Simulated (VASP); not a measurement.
Input of a VASP 6.6.1 run:

Contents of POSCAR:

```
Co
1.0
    2.4271453599      0.0000000000      0.0000000000
   -1.2135726799      2.1019695403      0.0000000000
    0.0000000000      0.0000000000      3.9126468420
Co
2
Direct
    0.3333333333      0.6666666667      0.2500000000
    0.6666666667      0.3333333333      0.7500000000
```

INCAR.step1

```
  PREC = Accurate
  ENCUT = 520
  ISMEAR = 0
  SIGMA = 0.1
  LREAL = F
  LASPH = T
  NELM = 80
  NBANDS = 16
  GGA = PE
  ALGO = Normal
  EDIFF = 1E-4
  LWAVE = T
  LCHARG = F
```

Contents of INCAR.step2:

```
  PREC = Accurate
  ENCUT = 520
  EDIFF = 1E-7
  ISMEAR = 0
  SIGMA = 0.1
  LREAL = F
  LASPH = T
  NELM = 80
  ALGO = Normal
  ISIF = 2
  LWAVE = F
  LCHARG = T
  METAGGA = R2SCAN
  LMIXTAU = T
  LELF = T
  LVHAR = T
  NBANDS = 16
  ISTART = 1
```

Contents of KPOINTS:

```
Automatic mesh
0
Gamma
  15 15 8
```

Potentials or basis: VASP PAW PBE potentials, release 64 (Co).

Run with:

```bash
$ cat potpaw_PBE.64/Co/POTCAR > POTCAR
$ cp INCAR.step1 INCAR
$ mpirun -np 1 vasp_std > vasp.out
$ cp INCAR.step2 INCAR
$ mpirun -np 1 vasp_std > vasp.out
```

(1) What does it give for the pressure?

(2) Predict the band gap on the k mesh.

Answers

(1) -0.7 GPa.

(2) zero (bands 9 and 10 overlap by 1.69 eV).

Caveat: the PAW data sets were made with another functional, which shifts forces and pressure a little; the run has no spin polarisation.

Cost: the r2SCAN single point behind this (2 atoms in its input) took 2.5 min (wall time) on one MPI rank of Intel Xeon Platinum 8259CL (Skylake/Cascade Lake). The host was shared with other jobs, which can slow a run.
